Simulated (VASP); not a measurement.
# P (Fd-3m) in VASP: notebook, part 2 of 2

VASP 6.6.1. The steps go on from the part before.

## 3. Single point, LDA

This run uses another cell than the first one, of 19.04 Å³/atom.

Input file INCAR:

```
SYSTEM = P
PREC     = Accurate       ! precision mode
ENCUT    = 520            ! plane-wave cutoff, eV
EDIFF    = 1E-6           ! SCF threshold, eV
ISMEAR   = -1             ! smearing method
SIGMA    = 0.02           ! smearing width, eV
LREAL    = .False.        ! projectors in reciprocal space
LASPH    = .True.         ! aspherical terms in the spheres
NELM     = 100            ! most SCF steps
ALGO     = Normal         ! electronic algorithm
ISIF     = 2              ! what is computed and relaxed
LWAVE    = .False.        ! write WAVECAR
LCHARG   = .False.        ! write CHGCAR
NBANDS   = 12             ! bands
```

Input file KPOINTS:

```
regular mesh
0
Gamma
  14 14 14
  0 0 0
```

Input file POSCAR:

```
P
1.0
    0.0000000000      2.6704214936      2.6704214936
    2.6704214936      0.0000000000      2.6704214936
    2.6704214936      2.6704214936      0.0000000000
P
2
Direct
    1.0000000000      1.0000000000      1.0000000000
    0.2500000000      0.2500000000      0.2500000000
```

Potentials or basis: VASP PAW LDA potentials, release 64 (P).

The run is started by

```bash
> cat potpaw_LDA.64/P/POTCAR > POTCAR
> mpirun -np 1 vasp_std > vasp.out
```

OUTCAR:

```text
SYSTEM = P
   PREC = Accurate
   ENCUT = 520
   EDIFF = 1E-6
   ISMEAR = -1
   LREAL = .False.
   LASPH = .True.
   NELM = 100
   ISIF = 2

 ion  position               nearest neighbor table
   1  0.000  0.000  0.000-   2 2.31   2 2.31   2 2.31   2 2.31
   2  0.250  0.250  0.250-   1 2.31   1 2.31   1 2.31   1 2.31

  LATTYP: Found a face centered cubic cell.
 ALAT       =     5.3408429872

  Lattice vectors:

 A1 = (   0.0000000000,   2.6704214936,   2.6704214936)
 A2 = (   2.6704214936,   0.0000000000,   2.6704214936)
 A3 = (   2.6704214936,   2.6704214936,   0.0000000000)

Analysis of symmetry for initial positions (statically):
=====================================================================
 Subroutine PRICEL returns:
 Original cell was already a primitive cell.

 Routine SETGRP: Setting up the symmetry group for a
 face centered cubic supercell.

 Subroutine GETGRP returns: Found 48 space group operations
 (whereof 24 operations were pure point group operations)
 out of a pool of 48 trial point group operations.

The static configuration has the point symmetry T_d .
 The point group associated with its full space group is O_h .

Analysis of symmetry for dynamics (positions and initial velocities):
=====================================================================
 Subroutine PRICEL returns:
 Original cell was already a primitive cell.

 Routine SETGRP: Setting up the symmetry group for a
 face centered cubic supercell.

 Subroutine GETGRP returns: Found 48 space group operations
 (whereof 24 operations were pure point group operations)
 out of a pool of 48 trial point group operations.

The dynamic configuration has the point symmetry T_d .
 The point group associated with its full space group is O_h .

 Subroutine INISYM returns: Found 48 space group operations
 (whereof 24 operations are pure point group operations),
 and found     1 'primitive' translations

----------------------------------------------------------------------------------------

                                     Primitive cell

  volume of cell :      38.0864

  direct lattice vectors                    reciprocal lattice vectors
     0.000000000  2.670421494  2.670421494    -0.187236360  0.187236360  0.187236360
     2.670421494  0.000000000  2.670421494     0.187236360 -0.187236360  0.187236360
     2.670421494  2.670421494  0.000000000     0.187236360  0.187236360 -0.187236360

  length of vectors
     3.776546294  3.776546294  3.776546294     0.324302888  0.324302888  0.324302888

  position of ions in fractional coordinates (direct lattice)
     0.000000000  0.000000000  0.000000000
     0.250000000  0.250000000  0.250000000

  ion indices of the primitive-cell ions
   primitive index   ion index
                 1           1
                 2           2

----------------------------------------------------------------------------------------

 KPOINTS: regular mesh

Automatic generation of k-mesh.
 Grid dimensions read from file:
 generate k-points for:   14   14   14

 Generating k-lattice:

[... 23 lines left out ...]
  0.357143  0.000000  0.000000      8.000000
[... 16 lines left out ...]
  0.214286  0.142857  0.000000     24.000000
  0.285714  0.142857  0.000000     24.000000
 [... further k-points ...]
   k-points           NKPTS =    104   k-points in BZ     NKDIM =    104   number of bands    NBANDS=     12
   number of dos      NEDOS =    301   number of ions     NIONS =      2
   total plane-waves  NPLWV =  21952
   dimension x,y,z NGX =    28 NGY =   28 NGZ =   28
   dimension x,y,z NGXF=    56 NGYF=   56 NGZF=   56
   ions per type =               2
   NGX,Y,Z   is equivalent  to a cutoff of  12.33, 12.33, 12.33 a.u.
   NGXF,Y,Z  is equivalent  to a cutoff of  24.65, 24.65, 24.65 a.u.
 SYSTEM =  P
   PREC   = accura    normal or accurate (medium, high low for compatibility)
   ISTART =      0    job   : 0-new  1-cont  2-samecut
   ICHARG =      2    charge: 1-file 2-atom 10-const
   ISPIN  =      1    spin polarized calculation?
   LNONCOLLINEAR =      F non collinear calculations
   LSORBIT =      F    spin-orbit coupling
   LASPH  =      T    aspherical Exc in radial PAW
   ENCUT  =  520.0 eV  38.22 Ry    6.18 a.u.   7.02  7.02  7.02*2*pi/ulx,y,z
   NELM   =    100;   NELMIN=  2; NELMDL= -5     # of ELM steps
   EDIFF  = 0.1E-05   stopping-criterion for ELM
   LREAL  =      F    real-space projection
   EDIFFG = 0.1E-04   stopping-criterion for IOM
   NSW    =      0    number of steps for IOM
   IBRION =     -1    ionic relax: 0-MD 1-quasi-New 2-CG
   NFREE  =      0    steps in history (QN), initial steepest desc. (CG)
   ISIF   =      2    stress and relaxation
   ISYM   =      2    0-nonsym 1-usesym 2-fastsym
   POTIM  = 0.5000    time-step for ionic-motion
   TEBEG  =    0.0;   TEEND  =   0.0 temperature during run
   PSTRESS=    0.0 pullay stress
   NELECT =      10.0000    total number of electrons
   NUPDOWN=      -1.0000    fix difference up-down
   EMIN   =  10.00;   EMAX   =-10.00  energy-range for DOS
   EFERMI =   0.00;   METHOD = LEGACY
   ISMEAR =    -1;   SIGMA  =   0.02  broadening in eV -4-tet -1-fermi 0-gaus
   EFERMI_NEDOS =   21; number of points for ismear=-14 and -15
   IALGO  =     38    algorithm
   IMIX   =      4    mixing-type and parameters
     AMIX     =   0.40;   BMIX     =  1.00
     AMIX_MAG =   1.60;   BMIX_MAG =  1.00
  volume/ion in A,a.u.               =      19.04       128.51
  Fermi-wavevector in a.u.,A,eV,Ry     =   1.048299  1.980997 14.951851  1.098930
  Thomas-Fermi vector in A             =   2.183214
   LORBIT       =      0    0 simple, 1 ext, 2 COOP (PROOUT), +10 PAW based schemes
   GGA     = CA    functional components
   LHFCALC =     F    Hartree Fock is set to
   AEXX    =    0.0000 exact exchange contribution
   IVDW    =     0    specifies the selected vdW correction
   LEPSILON=     F    determine dielectric tensor
   LRPA    =     F    only Hartree local field effects (RPA)
 non-spin polarized calculation
  energy-cutoff  :      520.00
  volume of cell :       38.09
 maximum number of plane-waves:      1039
   NGX = 13   NGY = 13   NGZ = 13

 number of electron      10.0000000 magnetization

 number of electron       9.9999998 magnetization

 Free energy of the ion-electron system (eV)
  ---------------------------------------------------
  ext. energy  EPLUGINS =         0.00000000
  ---------------------------------------------------
  free energy    TOTEN  =       -10.97107524 eV

  energy without entropy =      -10.96885394  energy(sigma->0) =      -10.96996459

 E-fermi :   6.7956     XC(G=0): -10.0558

 val. band max:        6.7854364283   @ k =  -0.3571   0.2857   0.1429
 cond. band min:       6.7956973978   @ k =  -0.3571   0.4286   0.1429
 fundamental gap:      0.0102609695
 Fermi energy:         6.7955894474

 k-point     1 :       0.0000    0.0000    0.0000
  band No.  band energies     occupation
      1      -8.9003      2.00000
      2       3.4717      2.00000
      3       3.4717      2.00000
      4       3.4717      2.00000
      5       3.8946      2.00000
      6       6.6836      1.99264
      7       6.6836      1.99264
      8       6.6836      1.99264
      9      12.6697      0.00000
     10      13.4301      0.00000
     11      13.4301      0.00000
     12      16.9662      0.00000
[... 331 lines left out ...]
 k-point    24 :       0.2857    0.1429    0.0000
  band No.  band energies     occupation
      1      -8.0047      2.00000
      2      -0.9346      2.00000
      3       2.0585      2.00000
      4       2.1934      2.00000
      5       6.0410      2.00000
      6       6.8737      0.03945
      7       8.7148      0.00000
      8       9.1034      0.00000
      9      11.9954      0.00000
     10      14.1259      0.00000
     11      15.0525      0.00000
     12      17.4232      0.00000

 [... further k-points ...]

------------------------ aborting loop because EDIFF is reached ----------------------------------------

  FORCE on cell =-STRESS in cart. coord.  units (eV):
  Direction    XX          YY          ZZ          XY          YZ          ZX
  --------------------------------------------------------------------------------------
  -------------------------------------------------------------------------------------
  Total       -0.0178722     -0.0178722     -0.0178722      0.0000000      0.0000000     -0.0000000
  in kB       -0.7518306     -0.7518306     -0.7518306      0.0000000      0.0000000     -0.0000000
  external PRESSURE =      -0.7518306 kB  Pullay stress =       0.0000000 kB

 VOLUME and BASIS-vectors are now :
 -----------------------------------------------------------------------------
  energy-cutoff  :      520.00
  volume of cell :       38.09
      direct lattice vectors                 reciprocal lattice vectors
     0.000000000  2.670421494  2.670421494    -0.187236360  0.187236360  0.187236360
     2.670421494  0.000000000  2.670421494     0.187236360 -0.187236360  0.187236360
     2.670421494  2.670421494  0.000000000     0.187236360  0.187236360 -0.187236360

 POSITION                                       TOTAL-FORCE (eV/Angst)
 -----------------------------------------------------------------------------------
      0.00000      0.00000      0.00000        -0.000000     -0.000000     -0.000000
      1.33521      1.33521      1.33521         0.000000      0.000000      0.000000
 -----------------------------------------------------------------------------------
    total drift:                                0.000000      0.000000      0.000000

  FREE ENERGIE OF THE ION-ELECTRON SYSTEM (eV)
  ---------------------------------------------------
  free  energy   TOTEN  =       -10.9710752415 eV

  energy  without entropy=      -10.9688539380  energy(sigma->0) =      -10.96996459
```

Wall time 19 s (1 thread of Intel Xeon 8481C, shared host); peak memory 0.15 GiB.

Results:

```
Free energy            : -10.9711 eV
Pressure               : -0.1 GPa
Band gap on the k mesh : zero (bands 5 and 6 overlap by 2.64 eV)
```
